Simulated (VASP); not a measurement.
A run of VASP 6.6.1 is set up as follows.

INCAR

```
SYSTEM = Mg64O65
PREC = Accurate ; ENCUT = 520
EDIFF = 1E-6 ; ISMEAR = -1
SIGMA = 0.01 ; LREAL = Auto
LASPH = .True. ; NELM = 120
ALGO = Normal ; ISIF = 2
LWAVE = .False. ; LCHARG = .True.
GGA = PE ; LELF = .True.
LVHAR = .True. ; NELECT = 520.0
NBANDS = 329 ; GGA_COMPAT = .False.
ISYM = -1
```

Contents of KPOINTS:

```
explicit points
1
Reciprocal
  0.25000000   0.25000000   0.25000000 1
```

The input POSCAR:

```
Mg64O65
1.0
    0.0000000000      8.5087624600      8.5087624600
    8.5087624600      0.0000000000      8.5087624600
    8.5087624600      8.5087624600      0.0000000000
Mg O
64 65
Direct
    0.0007309700     -0.0001827600     -0.0002721900
    0.0007549800     -0.0002153200      0.2497478600
   -0.0017720100      0.0046202800      0.4982392600
   -0.0018126900      0.0046873900      0.7488851900
    0.0007486000      0.2498163800     -0.0002956800
    0.0006995800      0.2502222400      0.2501824000
[... 121 lines left out ...]
    0.8725528100      0.8764452900      0.8763329700
    0.1875374500      0.6874376700      0.6877327900
```

Potentials or basis: VASP PAW PBE potentials, release 64 (Mg, O).

Run with:

```bash
$ cat potpaw_PBE.64/Mg/POTCAR potpaw_PBE.64/O/POTCAR > POTCAR
$ mpirun -np 1 vasp_std > vasp.out
```

Task: What does it give for the largest force?

Result: 0.016 eV/Å.

Caveat: the cell carries a net charge on a neutralising background, which shifts energy and pressure.

Run time: the PBE single point behind this (129 atoms in its input) took 33 min (wall time) on one MPI rank of Intel Xeon Platinum 8259CL (Skylake/Cascade Lake). The host was shared with other jobs, which can slow a run.
